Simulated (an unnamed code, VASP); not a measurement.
**Mg2O in VASP and in the unnamed code**

```xyz
6
Lattice="5.2433 0.0000 0.0000 0.0000 5.2433 0.0000 0.0000 0.0000 3.1247" Properties=species:S:1:pos:R:3 pbc="T T T"
Mg    4.1547    1.0886    1.5623
Mg    1.0886    4.1547    1.5623
Mg    1.5331    1.5331    0.0000
Mg    3.7103    3.7103    0.0000
O     2.6217    2.6217    1.5623
O     0.0000    0.0000    0.0000
```

Alike in both runs: functional PBE; k mesh 3 × 3 × 5; occupations gaussian, width 0.2 eV; no spin polarisation.

The unnamed code relaxed the structure, and its values are those at the end. VASP's run is a single point on that final structure, the one shown.

```csv
,VASP,unnamed code
version,VASP 6.6.1,unnamed code
potentials or method,"VASP PAW PBE potentials, release 64 (Mg, O)","scalar-relativistic, plane waves, PAW"
plane-wave cutoff (eV),600,420
valence electrons in the cell,20,52
```

```tsv
	VASP	unnamed code	unnamed code less VASP
gap on the k mesh at the Fermi level (eV)	none	none	-
pressure (GPa)	-0.3	0.2	+0.49
rms of the force components (eV/Å)	0.011	0.009	-0.0019
```

A gap of «none» marks a metal or a gap that the smearing closes. The functional is the same, so the differences come from potentials, cutoffs and numerics. VASP's potentials hold 20 valence electrons a cell and the unnamed code's 52, so a difference there can come from the potentials and not from the codes.

The k mesh is coarse, so the values compare programs but aren't converged.

How long it took:

|  | VASP | unnamed code |
| --- | --- | --- |
| wall time | not given | 24 s |
| run on | 1 core | 1 thread |
| processor | Intel Xeon 8259CL | Intel Xeon at 2.5 GHz (Skylake/Cascade Lake) |
| launch command | `mpirun -np 1 vasp_std > vasp.out` | `dft run input.yaml --threads 1 --pin off --max-ram 2560MiB --backend cpu --events-out ev --progress --plain --runs-dir out` |

Each time is that of a single run on a shared host, so it is rough. The unnamed code's time covers its whole relaxation, of 6 steps. The unnamed code was a development build.
